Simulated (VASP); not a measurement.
Set up this calculation in VASP 6.6.1, as the native input.

- Task: single point
- Functional: PBE
- Dispersion: D3(BJ)
- Potentials or basis: VASP PAW PBE potentials, release 64 (Pb_d, Te)
- Cutoff: 500 eV
- k mesh: 8 × 8 × 8
- Occupations: gaussian, width 0.02 eV
- Spin: no spin polarisation
- Dipole correction: no
- Further INCAR settings: ALGO = Normal; EDIFF = 1e-06; NBANDS = 17

The structure of TePb lies in POSCAR:

```
TePb
1.0
    0.0000000000      3.2351593584      3.2351593584
    3.2351593584      0.0000000000      3.2351593584
    3.2351593584      3.2351593584      0.0000000000
Pb Te
1 1
Direct
    0.0000000000      0.0000000000      0.0000000000
    0.5000000000      0.5000000000      0.5000000000
```

These files were run (other wordings do the same):

INCAR

```
  PREC = Accurate
  ENCUT = 500
  EDIFF = 1E-6
  ISMEAR = 0
  SIGMA = 0.02
  LREAL = False
  LASPH = True
  NELM = 120
  ALGO = Normal
  ISIF = 2
  LWAVE = False
  LCHARG = True
  GGA = PE
  IVDW = 12
  LELF = True
  LVHAR = True
  NBANDS = 17
  GGA_COMPAT = False
```

KPOINTS

```
Automatic mesh
0
Gamma
  8 8 8
```

Potentials or basis: VASP PAW PBE potentials, release 64 (Pb_d, Te).

Launch:

```bash
$ cat potpaw_PBE.64/Pb_d/POTCAR potpaw_PBE.64/Te/POTCAR > POTCAR
$ mpirun -np 1 vasp_std > vasp.out
```

It gave:

| Property | Result |
| --- | --- |
| Pressure | -0.1 GPa |
| Band gap on the k mesh | 0.74 eV |
| Dispersion energy per atom | -0.401 eV |

Caveat: spin-orbit coupling is left out, which moves the levels of the heavy elements.

Run time: 28 s on 1 thread of Intel Xeon 8481C, on a shared host, peak memory 0.22 GiB.
